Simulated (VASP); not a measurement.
# ScIr (R3m) in VASP: further runs, part 2 of 2

VASP 6.6.1. Earlier steps stand in the parts before.

## (3) Single point, LDA (shortest bond scaled by 0.64)

Input file INCAR:

```
SYSTEM = ScIr
PREC = Accurate
ENCUT = 520
EDIFF = 1E-7
ISMEAR = -1
SIGMA = 0.05
LREAL = .False.
LASPH = .True.
NELM = 80
ALGO = Normal
ISIF = 2
LWAVE = .False.
LCHARG = .True.
GGA = CA
LELF = .True.
LVHAR = .True.
NBANDS = 17
```

Input file KPOINTS:

```
regular mesh
0
Gamma
  9 9 9
  0 0 0
```

Input file POSCAR:

```
ScIr
1.0
    3.2060000000      0.0000000000      0.0000000000
    0.0000000000      3.2060000000      0.0000000000
    0.0000000000      0.0000000000      3.2060000000
Sc Ir
1 1
Direct
    0.4100000000      0.4100000000      0.4100000000
    0.0900000000      0.0900000000      0.0900000000
```

Potentials or basis: VASP PAW LDA potentials, release 64 (Sc_sv, Ir).

Started as:

```
cat potpaw_LDA.64/Sc_sv/POTCAR potpaw_LDA.64/Ir/POTCAR > POTCAR
mpirun -np 1 vasp_std > vasp.out
```

OUTCAR:

```text
SYSTEM = ScIr
   PREC = Accurate
   ENCUT = 520
   EDIFF = 1E-7
   ISMEAR = -1
   LREAL = .False.
   LASPH = .True.
   NELM = 80
   ISIF = 2
   GGA = CA

 ion  position               nearest neighbor table
   1  0.410  0.410  0.410-   2 1.78   2 2.62   2 2.62   2 2.62   2 3.25   2 3.25   2 3.25
   2  0.090  0.090  0.090-   1 1.78   1 2.62   1 2.62   1 2.62   1 3.25   1 3.25   1 3.25

  LATTYP: Found a simple cubic cell.
 ALAT       =     3.2060000000

  Lattice vectors:

 A1 = (   3.2060000000,   0.0000000000,   0.0000000000)
 A2 = (   0.0000000000,   3.2060000000,   0.0000000000)
 A3 = (   0.0000000000,   0.0000000000,   3.2060000000)

Analysis of symmetry for initial positions (statically):
=====================================================================
 Subroutine PRICEL returns:
 Original cell was already a primitive cell.

 Routine SETGRP: Setting up the symmetry group for a
 simple cubic supercell.

 Subroutine GETGRP returns: Found  6 space group operations
 (whereof  6 operations were pure point group operations)
 out of a pool of 48 trial point group operations.

The static configuration has the point symmetry C_3v.

Analysis of symmetry for dynamics (positions and initial velocities):
=====================================================================
 Subroutine PRICEL returns:
 Original cell was already a primitive cell.

 Routine SETGRP: Setting up the symmetry group for a
 simple cubic supercell.

 Subroutine GETGRP returns: Found  6 space group operations
 (whereof  6 operations were pure point group operations)
 out of a pool of 48 trial point group operations.

The dynamic configuration has the point symmetry C_3v.

 Subroutine INISYM returns: Found  6 space group operations
 (whereof  6 operations are pure point group operations),
 and found     1 'primitive' translations

----------------------------------------------------------------------------------------

                                     Primitive cell

  volume of cell :      32.9527

  direct lattice vectors                    reciprocal lattice vectors
     3.206000000  0.000000000  0.000000000     0.311915159  0.000000000  0.000000000
     0.000000000  3.206000000  0.000000000     0.000000000  0.311915159  0.000000000
     0.000000000  0.000000000  3.206000000     0.000000000  0.000000000  0.311915159

  length of vectors
     3.206000000  3.206000000  3.206000000     0.311915159  0.311915159  0.311915159

  position of ions in fractional coordinates (direct lattice)
     0.410000000  0.410000000  0.410000000
     0.090000000  0.090000000  0.090000000

  ion indices of the primitive-cell ions
   primitive index   ion index
                 1           1
                 2           2

----------------------------------------------------------------------------------------

 KPOINTS: regular mesh

Automatic generation of k-mesh.
 Grid dimensions read from file:
 generate k-points for:    9    9    9

 Generating k-lattice:

  Cartesian coordinates                     Fractional coordinates (reciprocal lattice)
     0.034657240  0.000000000  0.000000000     0.111111111  0.000000000  0.000000000
     0.000000000  0.034657240  0.000000000     0.000000000  0.111111111  0.000000000
     0.000000000  0.000000000  0.034657240     0.000000000  0.000000000  0.111111111

  Length of vectors
     0.034657240  0.034657240  0.034657240

  Shift w.r.t. Gamma in fractional coordinates (k-lattice)
     0.000000000  0.000000000  0.000000000

 Subroutine IBZKPT returns following result:
 ===========================================

 Found     85 irreducible k-points:

 Following reciprocal coordinates:
            Coordinates               Weight
  0.000000  0.000000  0.000000      1.000000
  0.111111  0.000000  0.000000      6.000000
  0.222222  0.000000  0.000000      6.000000
  0.333333  0.000000  0.000000      6.000000
  0.444444  0.000000  0.000000      6.000000
  0.111111  0.111111  0.000000      6.000000
[... 16 lines left out ...]
 -0.333333  0.444444  0.000000     12.000000
  0.444444  0.444444  0.000000      6.000000
 [... further k-points ...]
   k-points           NKPTS =     85   k-points in BZ     NKDIM =     85   number of bands    NBANDS=     17
   number of dos      NEDOS =    301   number of ions     NIONS =      2
   total plane-waves  NPLWV =  13824
   dimension x,y,z NGX =    24 NGY =   24 NGZ =   24
   dimension x,y,z NGXF=    48 NGYF=   48 NGZF=   48
   ions per type =               1   1
   NGX,Y,Z   is equivalent  to a cutoff of  12.45, 12.45, 12.45 a.u.
   NGXF,Y,Z  is equivalent  to a cutoff of  24.89, 24.89, 24.89 a.u.
 SYSTEM =  ScIr
   PREC   = accura    normal or accurate (medium, high low for compatibility)
   ISTART =      0    job   : 0-new  1-cont  2-samecut
   ICHARG =      2    charge: 1-file 2-atom 10-const
   ISPIN  =      1    spin polarized calculation?
   LNONCOLLINEAR =      F non collinear calculations
   LSORBIT =      F    spin-orbit coupling
   LASPH  =      T    aspherical Exc in radial PAW
   ENCUT  =  520.0 eV  38.22 Ry    6.18 a.u.   5.96  5.96  5.96*2*pi/ulx,y,z
   NELM   =     80;   NELMIN=  2; NELMDL= -5     # of ELM steps
   EDIFF  = 0.1E-06   stopping-criterion for ELM
   LREAL  =      F    real-space projection
   EDIFFG = 0.1E-05   stopping-criterion for IOM
   NSW    =      0    number of steps for IOM
   IBRION =     -1    ionic relax: 0-MD 1-quasi-New 2-CG
   NFREE  =      0    steps in history (QN), initial steepest desc. (CG)
   ISIF   =      2    stress and relaxation
   ISYM   =      2    0-nonsym 1-usesym 2-fastsym
   POTIM  = 0.5000    time-step for ionic-motion
   TEBEG  =    0.0;   TEEND  =   0.0 temperature during run
   PSTRESS=    0.0 pullay stress
   NELECT =      20.0000    total number of electrons
   NUPDOWN=      -1.0000    fix difference up-down
   EMIN   =  10.00;   EMAX   =-10.00  energy-range for DOS
   EFERMI =   0.00;   METHOD = LEGACY
   ISMEAR =    -1;   SIGMA  =   0.05  broadening in eV -4-tet -1-fermi 0-gaus
   EFERMI_NEDOS =   21; number of points for ismear=-14 and -15
   IALGO  =     38    algorithm
   IMIX   =      4    mixing-type and parameters
     AMIX     =   0.40;   BMIX     =  1.00
     AMIX_MAG =   1.60;   BMIX_MAG =  1.00
  volume/ion in A,a.u.               =      16.48       111.19
  Fermi-wavevector in a.u.,A,eV,Ry     =   1.386079  2.619309 26.139716  1.921215
  Thomas-Fermi vector in A             =   2.510429
   LORBIT       =      0    0 simple, 1 ext, 2 COOP (PROOUT), +10 PAW based schemes
   GGA     = CA    functional components
   LHFCALC =     F    Hartree Fock is set to
   AEXX    =    0.0000 exact exchange contribution
   IVDW    =     0    specifies the selected vdW correction
   LEPSILON=     F    determine dielectric tensor
   LRPA    =     F    only Hartree local field effects (RPA)
 non-spin polarized calculation
  energy-cutoff  :      520.00
  volume of cell :       32.95
 maximum number of plane-waves:       905
   NGX = 11   NGY = 11   NGZ = 11

 number of electron      19.9999997 magnetization

 Free energy of the ion-electron system (eV)
  ---------------------------------------------------
  ext. energy  EPLUGINS =         0.00000000
  ---------------------------------------------------
  free energy    TOTEN  =       -13.11119857 eV

  energy without entropy =      -13.10573545  energy(sigma->0) =      -13.10846701

 E-fermi :   6.8306     XC(G=0): -12.2438

 val. band max:        6.8289261644   @ k =   0.3333   0.3333   0.2222
 cond. band min:       6.8643172466   @ k =  -0.1111   0.4444   0.0000
 fundamental gap:      0.0353910821
 Fermi energy:         6.8305628249

 k-point     1 :       0.0000    0.0000    0.0000
  band No.  band energies     occupation
      1     -40.8779      2.00000
      2     -20.5629      2.00000
      3     -19.8773      2.00000
      4     -19.8773      2.00000
      5      -0.5246      2.00000
      6       1.5251      2.00000
[... 9 lines left out ...]
     16      18.7302      0.00000
     17      19.6356      0.00000
[... 441 lines left out ...]
 k-point    24 :       0.4444    0.4444    0.0000
  band No.  band energies     occupation
      1     -40.8242      2.00000
      2     -20.6894      2.00000
      3     -20.0568      2.00000
      4     -19.8990      2.00000
      5       1.4958      2.00000
      6       1.9733      2.00000
[... 9 lines left out ...]
     16      12.9815      0.00000
     17      15.0860      0.00000

 [... further k-points ...]

------------------------ aborting loop because EDIFF is reached ----------------------------------------

  FORCE on cell =-STRESS in cart. coord.  units (eV):
  Direction    XX          YY          ZZ          XY          YZ          ZX
  --------------------------------------------------------------------------------------
  -------------------------------------------------------------------------------------
  Total       15.1809680     15.1809680     15.1809680     10.5248844     10.5248844     10.5248844
  in kB      738.1072878    738.1072878    738.1072878    511.7258567    511.7258567    511.7258567
  external PRESSURE =     738.1072878 kB  Pullay stress =       0.0000000 kB

 VOLUME and BASIS-vectors are now :
 -----------------------------------------------------------------------------
  energy-cutoff  :      520.00
  volume of cell :       32.95
      direct lattice vectors                 reciprocal lattice vectors
     3.206000000  0.000000000  0.000000000     0.311915159  0.000000000  0.000000000
     0.000000000  3.206000000  0.000000000     0.000000000  0.311915159  0.000000000
     0.000000000  0.000000000  3.206000000     0.000000000  0.000000000  0.311915159

 POSITION                                       TOTAL-FORCE (eV/Angst)
 -----------------------------------------------------------------------------------
      1.31446      1.31446      1.31446        12.359200     12.359200     12.359200
      0.28854      0.28854      0.28854       -12.359200    -12.359200    -12.359200
 -----------------------------------------------------------------------------------
    total drift:                                0.000044      0.000044      0.000044

  FREE ENERGIE OF THE ION-ELECTRON SYSTEM (eV)
  ---------------------------------------------------
  free  energy   TOTEN  =       -13.1111985702 eV

  energy  without entropy=      -13.1057354526  energy(sigma->0) =      -13.10846701
```

OSZICAR:

```text
N       E                     dE             d eps       ncg     rms          rms(c)
DAV:   1     0.209669575824E+03    0.20967E+03   -0.97865E+03  2938   0.129E+03
DAV:   2    -0.356078640348E+01   -0.21323E+03   -0.20366E+03  2915   0.407E+02
DAV:   3    -0.133792359943E+02   -0.98184E+01   -0.95714E+01  4059   0.103E+02
DAV:   4    -0.136094199679E+02   -0.23018E+00   -0.22951E+00  4118   0.160E+01
DAV:   5    -0.136141576578E+02   -0.47377E-02   -0.47371E-02  4132   0.194E+00    0.401E+01
DAV:   6    -0.132488308855E+02    0.36533E+00   -0.87356E-01  5306   0.155E+01    0.224E+01
DAV:   7    -0.132478850088E+02    0.94588E-03   -0.13300E+00  4870   0.147E+01    0.506E+00
DAV:   8    -0.131122141273E+02    0.13567E+00   -0.46624E-01  4869   0.105E+01    0.457E-01
DAV:   9    -0.131112569645E+02    0.95716E-03   -0.11796E-02  3078   0.107E+00    0.158E-01
DAV:  10    -0.131112018859E+02    0.55079E-04   -0.12578E-03  4811   0.445E-01    0.103E-01
DAV:  11    -0.131112020858E+02   -0.19996E-06   -0.29859E-05  3683   0.122E-01    0.366E-02
DAV:  12    -0.131111986790E+02    0.34068E-05   -0.18539E-05  4924   0.525E-02    0.535E-03
DAV:  13    -0.131111985748E+02    0.10419E-06   -0.71781E-07  3636   0.154E-02    0.122E-03
DAV:  14    -0.131111985702E+02    0.45914E-08   -0.48026E-08  1633   0.423E-03
   1 F= -.13111199E+02 E0= -.13108467E+02  d E =-.546312E-02
```

It took 43 s on 1 thread of AMD EPYC 7R13 (Zen 3), shared host; peak memory 0.14 GiB.

What came out:

```
Free energy            : -13.1112 eV
Pressure               : 73.8 GPa
Largest force          : 21.407 eV/Å
Band gap on the k mesh : zero (bands 10 and 11 overlap by 0.91 eV)
```

Forces in eV/Å, atoms in the order of the input:
```
Sc   12.359  12.359  12.359
Ir  -12.359 -12.359 -12.359
```

Caveat: the cell differs from its parent crystal (shortest bond scaled by 0.64); atoms lie so close that the PAW spheres overlap strongly, which falsifies energies and pressures; the cell stands under pressure; spin-orbit coupling is left out, which moves the levels of the heavy elements; forces of over 1 eV/Å act on the atoms, so gaps and moduli don't describe the material at rest.

The gap in the log of VASP goes by the Fermi energy; the results here count the filled bands.